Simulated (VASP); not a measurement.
# HfC (WC type) (P-6m2) in VASP: a series of runs, part 2 of 2

VASP 6.6.1. The steps go on from the part before.

## 3. Relaxation of shape and atoms at fixed volume, PBE

This run uses another cell than the first one, of 8.45 Å³/atom.

Input file INCAR:

```
SYSTEM = HfC
  PREC = Accurate
  ENCUT = 600
  EDIFF = 1E-6
  ISMEAR = -1
  SIGMA = 0.08
  LREAL = .FALSE.
  LASPH = .TRUE.
  NELM = 100
  ALGO = Normal
  ISIF = 4
  LWAVE = .FALSE.
  LCHARG = .FALSE.
  GGA = PE
  IBRION = 2
  NSW = 50
  EDIFFG = -0.005
```

Input file KPOINTS:

```
Automatic mesh
0
G
  14 14 13
  0 0 0
```

Input file POSCAR:

```
HfC
1.0
    2.7882524846      0.0000000000      0.0000000000
   -1.3941262423      2.4146974838      0.0000000000
    0.0000000000      0.0000000000      2.5115388804
Hf C
1 1
Direct
    0.0000000000      0.0000000000      0.0000000000
    0.3333333333      0.6666666667      0.5000000000
```

Potentials or basis: VASP PAW PBE potentials, release 64 (Hf_pv, C).

Command:

```console
$ cat potpaw_PBE.64/Hf_pv/POTCAR potpaw_PBE.64/C/POTCAR > POTCAR
$ mpirun -np 1 vasp_std > vasp.out
```

OUTCAR:

```text
SYSTEM = HfC
   PREC = Accurate
   ENCUT = 600
   EDIFF = 1E-6
   ISMEAR = -1
   LREAL = .FALSE.
   LASPH = .TRUE.
   NELM = 100
   ISIF = 4
   GGA = PE
   IBRION = 2
   NSW = 50
   EDIFFG = -0.005

 ion  position               nearest neighbor table
   1  0.000  0.000  0.000-   2 2.04   2 2.04   2 2.04   2 2.04   2 2.04   2 2.04
   2  0.333  0.667  0.500-   1 2.04   1 2.04   1 2.04   1 2.04   1 2.04   1 2.04

  LATTYP: Found a hexagonal cell.
 ALAT       =     2.7882524846
 C/A-ratio  =     0.9007573361

  Lattice vectors:

 A1 = (   2.7882524846,   0.0000000000,   0.0000000000)
 A2 = (  -1.3941262423,   2.4146974838,   0.0000000000)
 A3 = (   0.0000000000,   0.0000000000,   2.5115388804)

Analysis of symmetry for initial positions (statically):
=====================================================================
 Subroutine PRICEL returns:
 Original cell was already a primitive cell.

 Routine SETGRP: Setting up the symmetry group for a
 hexagonal supercell.

 Subroutine GETGRP returns: Found 12 space group operations
 (whereof 12 operations were pure point group operations)
 out of a pool of 24 trial point group operations.

The static configuration has the point symmetry D_3h.

Analysis of symmetry for dynamics (positions and initial velocities):
=====================================================================
 Subroutine PRICEL returns:
 Original cell was already a primitive cell.

 Routine SETGRP: Setting up the symmetry group for a
 hexagonal supercell.

 Subroutine GETGRP returns: Found 12 space group operations
 (whereof 12 operations were pure point group operations)
 out of a pool of 24 trial point group operations.

The dynamic configuration has the point symmetry D_3h.

 Subroutine INISYM returns: Found 12 space group operations
 (whereof 12 operations are pure point group operations),
 and found     1 'primitive' translations

----------------------------------------------------------------------------------------

                                     Primitive cell

  volume of cell :      16.9097
[... 144 lines left out ...]
  --------------------------------------------------------------------------------------
  -------------------------------------------------------------------------------------
  Total       20.2279308     20.2279308     25.0725573      0.0000000     -0.0000000      0.0000000
  in kB     1916.5815699   1916.5815698   2375.6063722      0.0000000     -0.0000000      0.0000000
  external PRESSURE =    2069.5898373 kB  Pullay stress =       0.0000000 kB
[... 89 lines left out ...]
  FREE ENERGIE OF THE ION-ELECTRON SYSTEM (eV)
  ---------------------------------------------------
  free  energy   TOTEN  =       -15.3330517695 eV

  energy  without entropy=      -15.3243707401  energy(sigma->0) =      -15.32871125

[... ionic steps 4 to 15 ...]

--------------------------------------- Ionic step       16  -------------------------------------------

 number of electron      13.9999997 magnetization

------------------------ aborting loop because EDIFF is reached ----------------------------------------
[... 67 lines left out ...]
--------------------------------------- Ionic step       18  -------------------------------------------

 number of electron      13.9999997 magnetization

 Free energy of the ion-electron system (eV)
  ---------------------------------------------------
  ext. energy  EPLUGINS =         0.00000000
  ---------------------------------------------------
  free energy    TOTEN  =       -15.33305919 eV

  energy without entropy =      -15.32437723  energy(sigma->0) =      -15.32871821

 E-fermi :   9.5341     XC(G=0): -14.3331

 val. band max:        9.4862804652   @ k =   0.2143  -0.0000   0.0000
 cond. band min:       9.5607289677   @ k =   0.2143   0.2143   0.4615
 fundamental gap:      0.0744485025
 Fermi energy:         9.5340778179

 k-point     1 :       0.0000    0.0000    0.0000
  band No.  band energies     occupation
      1     -18.4650      2.00000
      2     -18.4650      2.00000
      3     -18.4276      2.00000
      4      -4.5770      2.00000
      5       6.6251      2.00000
      6       7.1005      2.00000
      7       7.1005      2.00000
      8      11.6906      0.00000
      9      17.8915      0.00000
     10      18.8866      0.00000
     11      18.8866      0.00000
[... 309 lines left out ...]
 k-point    24 :       0.3571    0.2857    0.0000
  band No.  band energies     occupation
      1     -20.8070      2.00000
      2     -20.2881      2.00000
      3     -17.8999      2.00000
      4       1.0523      2.00000
      5       4.2100      2.00000
      6       6.6447      2.00000
      7       7.3187      2.00000
      8      12.7090      0.00000
      9      14.0336      0.00000
     10      15.0889      0.00000
     11      17.1972      0.00000

 [... further k-points ...]

------------------------ aborting loop because EDIFF is reached ----------------------------------------

  FORCE on cell =-STRESS in cart. coord.  units (eV):
  Direction    XX          YY          ZZ          XY          YZ          ZX
  --------------------------------------------------------------------------------------
  -------------------------------------------------------------------------------------
  Total       21.2162122     21.2162122     21.2093234      0.0000000     -0.0000000      0.0000000
  in kB     2010.2205081   2010.2205076   2009.5678046      0.0000000     -0.0000000      0.0000000
  external PRESSURE =    2010.0029401 kB  Pullay stress =       0.0000000 kB
[... 17 lines left out ...]
  FREE ENERGIE OF THE ION-ELECTRON SYSTEM (eV)
  ---------------------------------------------------
  free  energy   TOTEN  =       -15.3330591883 eV

  energy  without entropy=      -15.3243772287  energy(sigma->0) =      -15.32871821

 reached required accuracy - stopping structural energy minimisation
```

OSZICAR:

```text
N       E                     dE             d eps       ncg     rms          rms(c)
DAV:   1     0.372755266465E+02    0.37276E+02   -0.89934E+03  3720   0.144E+03
DAV:   2    -0.174061667387E+02   -0.54682E+02   -0.51764E+02  4763   0.253E+02
DAV:   3    -0.189841092144E+02   -0.15779E+01   -0.15673E+01  4498   0.333E+01
DAV:   4    -0.189926834512E+02   -0.85742E-02   -0.85708E-02  4281   0.270E+00
[... 88 lines left out ...]
DAV:   4    -0.153330557599E+02    0.25813E-06   -0.53736E-07  1944   0.587E-03
  17 F= -.15333056E+02 E0= -.15328715E+02  d E =-.806191E-05
       N       E                     dE             d eps       ncg     rms          rms(c)
DAV:   1    -0.153330622432E+02   -0.62252E-05   -0.24250E-04  3867   0.146E-01    0.220E-02
DAV:   2    -0.153330597724E+02    0.24708E-05   -0.62191E-06  4290   0.211E-02    0.876E-03
DAV:   3    -0.153330591883E+02    0.58406E-06   -0.80172E-07  2334   0.678E-03
  18 F= -.15333059E+02 E0= -.15328718E+02  d E =-.114904E-04
```

CONTCAR:

```text
HfC
   1.00000000000000
     2.7316052822688563    0.0000000000000000   -0.0000000000000000
    -1.3658026411344282    2.3656395672546173   -0.0000000000000000
    -0.0000000000000000   -0.0000000000000000    2.6167860371945482
  Hf              C
     1     1
Direct
     0.0000000000000000    0.0000000000000000    0.0000000000000000
     0.3333333332999970    0.6666666667000030    0.5000000000000000

  0.00000000E+00  0.00000000E+00  0.00000000E+00
  0.00000000E+00  0.00000000E+00  0.00000000E+00
```

Wall time 97 s (1 thread of Intel Xeon Platinum 8488C (Sapphire Rapids), shared host); peak memory 0.18 GiB.

What came out:

* Free energy: -15.3331 eV
* Energy gained by relaxing: 50.7 meV/atom
* Ionic steps: 18
* Pressure after relaxing: 201.0 GPa
* Band gap on the k mesh: zero (bands 7 and 8 overlap by 1.71 eV)

Step by step:
```
step  energy change (eV)  largest force (eV/Å)  pressure (GPa)  volume (Å³)
   1              0.0000                0.0000          206.96        16.91
   2             -0.0270                0.0000          196.13        16.91
   3             -0.1014                0.0000          200.94        16.91
   4             -0.1014                0.0000          201.07        16.91
   5             -0.1014                0.0000          201.06        16.91
   6             -0.1014                0.0000          201.06        16.91
   7             -0.1014                0.0000          201.06        16.91
   8             -0.1014                0.0000          201.06        16.91
   9             -0.1014                0.0000          201.06        16.91
  10             -0.1014                0.0000          201.06        16.91
  11             -0.1014                0.0000          201.06        16.91
  12             -0.1014                0.0000          201.06        16.91
  13             -0.1014                0.0000          201.05        16.91
  14             -0.1014                0.0000          201.04        16.91
  15             -0.1014                0.0000          201.03        16.91
  16             -0.1014                0.0000          201.01        16.91
  17             -0.1014                0.0000          200.97        16.91
  18             -0.1014                0.0000          201.00        16.91
```

Final structure:
```
Hf C
1.0
     2.73161    0.00000    0.00000
    -1.36580    2.36564    0.00000
     0.00000    0.00000    2.61679
Hf C
1 1
Direct
  0.00000 0.00000 0.00000
  0.33333 0.66667 0.50000
```

Levels at points of the mesh, in eV from the Fermi level:
| k point | band 4 | band 5 | band 6 | band 7 | band 8 | band 9 | band 10 | band 11 |
| --- | --- | --- | --- | --- | --- | --- | --- | --- |
| (0.00, 0.00, 0.00) | -14.11 | -2.91 | -2.43 | -2.43 | 2.16 | 8.36 | 9.35 | 9.35 |
| (0.50, 0.00, 0.00) | -10.21 | -5.42 | -2.34 | -1.93 | 1.17 | 7.64 | 9.99 | 10.50 |

Caveat: spin-orbit coupling is left out, which moves the levels of the heavy elements.

## 4. Relaxation of shape and atoms at fixed volume, PBE

This run uses another cell than the first one, of 9.51 Å³/atom.

Input file INCAR:

```
PREC = Accurate ; ENCUT = 600
EDIFF = 1E-6 ; ISMEAR = -1
SIGMA = 0.08 ; LREAL = False
LASPH = True ; NELM = 100
ALGO = Normal ; ISIF = 4
LWAVE = False ; LCHARG = False
GGA = PE ; IBRION = 2
NSW = 50 ; EDIFFG = -0.005
```

Input file KPOINTS:

```
regular mesh
0
Gamma
  14 14 13
```

Input file POSCAR:

```
HfC
1.0
    2.8998994439      0.0000000000      0.0000000000
   -1.4499497220      2.5113865868      0.0000000000
    0.0000000000      0.0000000000      2.6121056981
Hf C
1 1
Direct
    0.0000000000      0.0000000000      0.0000000000
    0.3333333333      0.6666666667      0.5000000000
```

Command:

```console
$ cat potpaw_PBE.64/Hf_pv/POTCAR potpaw_PBE.64/C/POTCAR > POTCAR
$ mpirun -np 1 vasp_std > vasp.out
```

Run time: 50 s. Hardware: 1 thread of Intel Xeon Platinum 8488C (Sapphire Rapids), shared host; peak memory 0.18 GiB.

The run converged. Its results:

- Free energy: -17.4092 eV
- Energy gained by relaxing: 22.6 meV/atom
- Ionic steps: 3
- Pressure after relaxing: 119.4 GPa
- Band gap on the k mesh: zero (bands 7 and 8 overlap by 0.99 eV)

Stress tensor (GPa, compression positive):
```
119.35   0.00   0.00
  0.00 119.35   0.00
  0.00   0.00 119.47
```

Step by step:
```
step  energy change (eV)  largest force (eV/Å)  pressure (GPa)  volume (Å³)
   1              0.0000                0.0000          122.30        19.02
   2             -0.0145                0.0000          117.14        19.02
   3             -0.0453                0.0000          119.39        19.02
```

Final structure:
```
CELL_PARAMETERS angstrom
2.85944 0.00000 0.00000
-1.42972 2.47635 0.00000
0.00000 0.00000 2.68655
ATOMIC_POSITIONS crystal
Hf 0.00000 0.00000 0.00000
C 0.33333 0.66667 0.50000
```

Levels at points of the mesh, in eV from the Fermi level:
| k point | band 4 | band 5 | band 6 | band 7 | band 8 | band 9 | band 10 | band 11 |
| --- | --- | --- | --- | --- | --- | --- | --- | --- |
| (0.00, 0.00, 0.00) | -13.52 | -2.26 | -2.14 | -2.14 | 2.01 | 7.47 | 8.51 | 8.51 |
| (0.50, 0.00, 0.00) | -9.91 | -5.35 | -1.63 | -1.53 | 0.89 | 7.14 | 8.71 | 9.22 |

Caveat: spin-orbit coupling is left out, which moves the levels of the heavy elements.

## 5. Overview

```csv
cell,gap on the mesh (eV),pressure (GPa)
"relaxed from a = 2.651, b = 2.651, c = 2.388 Å, angles 90.0, 90.0, 120.0°, 2 atoms",none,351.5
"relaxed from a = 2.788, b = 2.788, c = 2.512 Å, angles 90.0, 90.0, 120.0°, 2 atoms",none,201.0
"relaxed from a = 2.900, b = 2.900, c = 2.612 Å, angles 90.0, 90.0, 120.0°, 2 atoms",none,119.4
```

Alike in all rows: task relaxation of shape and atoms at fixed volume; level PBE; potentials or basis VASP PAW PBE potentials, release 64 (Hf_pv, C); no spin polarisation; k mesh 14 × 14 × 13; cutoff (eV) 600; smearing fermi-dirac 0.08 eV.

Caveats: spin-orbit coupling is left out, which moves the levels of the heavy elements.

Total energies depend on the potentials used, so only differences within one code and one set of settings carry meaning.

The gap in the log of VASP goes by the Fermi energy; the results here count the filled bands.